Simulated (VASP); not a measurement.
**Co: single point with PBE**

The system is Co.

```xyz
2
Lattice="2.4930 0.0000 0.0000 -1.2465 2.1590 0.0000 0.0000 0.0000 4.0369" Properties=species:S:1:pos:R:3 pbc="T T T"
Co    0.0000    1.4394    1.0092
Co    1.2465    0.7197    3.0277
```

| Item | Value |
| --- | --- |
| Program | VASP 6.6.1 |
| Task | single point |
| Functional | PBE |
| Potentials or basis | VASP PAW PBE potentials, release 64 (Co) |
| Cutoff | 600 eV |
| k mesh | 20 × 20 × 11 |
| Occupations | fermi-dirac, width 0.1 eV |
| Spin | collinear spin, ferromagnetic start |
| Starting moments | [1.7, 1.7] μB |

- Pressure: -0.8 GPa
- Net moment: 3.20 μB per cell
- Site moments: Co +1.62 μB
- Valence electrons inside the program's atomic spheres: Co 8.27

Stress tensor (GPa, compression positive):
```
-0.76  0.00  0.00
 0.00 -0.76  0.00
 0.00  0.00 -0.90
```

Levels at points of the mesh, in eV from the Fermi level:
Spin up:
```tsv
k point	band 9	band 10	band 11	band 12	band 13	band 14
(0.00, 0.00, 0.00)	-1.92	-0.83	-0.83	-0.09	6.33	21.98
(0.50, 0.00, 0.00)	-0.61	-0.54	1.31	3.32	9.67	10.32
```
Spin down:
```tsv
k point	band 4	band 5	band 6	band 7	band 8	band 9	band 10	band 11
(0.00, 0.00, 0.00)	-0.95	-0.95	-0.59	-0.59	-0.16	-0.16	-0.15	1.05
(0.50, 0.00, 0.00)	-1.84	-1.10	-1.03	-0.62	1.17	1.30	1.34	2.53
```

Wall time 2.7 min on 1 thread of Oxide Virtual Turin-like Processor, with other jobs on the host, peak memory 0.26 GiB.
